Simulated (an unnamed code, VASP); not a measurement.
One calculation of CuS, two programs

```
Cu S
1.0
     0.00000    2.53477    2.53477
     2.53477    0.00000    2.53477
     2.53477    2.53477    0.00000
Cu S
1 1
Direct
  0.25000 0.25000 0.25000
  0.00000 0.00000 0.00000
```

Alike in both runs: functional LDA; k mesh 14 × 14 × 14; occupations gaussian, width 0.1 eV; no spin polarisation.

The unnamed code relaxed the structure, and its values are those at the end. VASP's run is a single point on that final structure, the one shown.

```csv
,VASP,unnamed code
version,VASP 6.6.1,unnamed code
potentials or method,"VASP PAW LDA potentials, release 64 (Cu, S)","scalar-relativistic, plane waves, PAW"
plane-wave cutoff (eV),520,420
valence electrons in the cell,17,25
```

```csv
,VASP,unnamed code,unnamed code less VASP
gap on the k mesh at the Fermi level (eV),none,none,-
pressure (GPa),-0.2,0.0,+0.16
```

LDA's correlation is that of Perdew and Zunger in VASP and of Perdew and Wang (1992) in the unnamed code. A gap of «none» marks a metal or a gap that the smearing closes. VASP's potentials hold 17 valence electrons a cell and the unnamed code's 25, so a difference there can come from the potentials and not from the codes.

Cost of the runs:

- unnamed code: 47 s of wall time on 1 thread of an Arm Neoverse V1, started by `dft run input.yaml --threads 1 --pin off --max-ram 2560MiB --backend cpu --events-out ev --progress --plain --runs-dir out`.

Each run was timed once on a host shared with other jobs, which can slow it. The unnamed code's time covers its whole relaxation, of 6 steps. The unnamed code was a development build. These times show the scale of the cost.
